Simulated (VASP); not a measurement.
The system is MgMo (L11 type).

```
Mg Mo
1.0
     1.40785   -0.81282    4.87623
     0.00000    1.62565    4.87623
    -1.40785   -0.81282    4.87623
Mg Mo
1 1
Cartesian
  0.0000 0.0000 0.0000
  0.0000 0.0000 7.3143
```

Base run:

```yaml
Program: VASP 6.6.1
Functional: PBEsol
Potentials_or_basis: VASP PAW PBE potentials, release 64 (Mg, Mo_sv)
Cutoff: 520 eV
k_mesh: 13 × 13 × 13
Occupations: fermi-dirac, width 0.03 eV
Spin: no spin polarisation
```

Its results: band gap on the k mesh zero (bands 8 and 9 overlap by 1.64 eV); pressure 0.2 GPa.

Q: The run is repeated on the same cell with these changes: k mesh from 13 × 13 × 13 to 4 × 4 × 4; further incar settings from ALGO = Normal; EDIFF = 1e-07; NBANDS = 15 to ALGO = Normal; EDIFF = 1e-08; NBANDS = 15. What comes out?

A: Band gap on the k mesh zero (bands 8 and 9 overlap by 1.28 eV); pressure 1.7 GPa.

Caveats: some runs use coarse meshes; the PAW data sets were made with another functional, which shifts forces and pressure a little.

Timing: of two timed runs behind this (inputs of 2 atoms), the shorter took 26 s of wall time and the longer 7.5 min, on one MPI rank of Intel Xeon (Emerald Rapids). Of these: PBEsol single point, 7.5 min. Launch command: `mpirun -np 1 vasp_std > vasp.out`. The hosts were shared with other jobs, which can slow a run.
